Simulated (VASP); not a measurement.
A run of VASP 6.6.1 is set up as follows.

INCAR

```
SYSTEM = BN
ALGO     = Normal         ! electronic algorithm
EDIFF    = 1E-6           ! SCF threshold, eV
ENCUT    = 600            ! plane-wave cutoff, eV
GGA      = PE             ! functional
GGA_COMPAT= .False.      
ISIF     = 2              ! what is computed and relaxed
ISMEAR   = 0              ! smearing method
LASPH    = .True.         ! aspherical terms in the spheres
LCHARG   = .False.        ! write CHGCAR
LREAL    = .False.        ! projectors in reciprocal space
LWAVE    = .False.        ! write WAVECAR
NBANDS   = 11             ! bands
NELM     = 120            ! most SCF steps
PREC     = Accurate       ! precision mode
SIGMA    = 0.02           ! smearing width, eV
```

KPOINTS

```
k-points
0
Gamma
  10 10 10
  0 0 0
```

POSCAR

```
BN
1.0
    0.0000000000      1.8301631833      1.8042461794
    1.8301631833      0.0000000000      1.8042461794
    1.8301631833      1.8301631833      0.0000000000
B N
1 1
Direct
    0.0000000000      0.0000000000      0.0000000000
    0.2500000000      0.2500000000      0.2500000000
```

Potentials or basis: VASP PAW PBE potentials, release 64 (B, N).

Run with:

```bash
$ cat potpaw_PBE.64/B/POTCAR potpaw_PBE.64/N/POTCAR > POTCAR
$ mpirun -np 1 vasp_std > vasp.out
```

**Question.** What does it give for the pressure?

**Answer.** -5.5 GPa.

**Question.** Estimate the band gap on the k mesh.

**Answer.** 4.19 eV (least direct gap 8.55 eV).

Stress tensor (GPa, compression positive):
```
-8.33  0.00  0.00
 0.00 -8.33  0.00
 0.00  0.00  0.09
```

Caveat: the cell differs from its parent crystal (strained cell); the stress differs along the axes, from -8 to 0 GPa. A k mesh can miss the band edges.

Cost: the PBE single point behind this (2 atoms in its input) took 13 s of wall time on one MPI rank of Intel Xeon 8481C. The host was shared with other jobs.
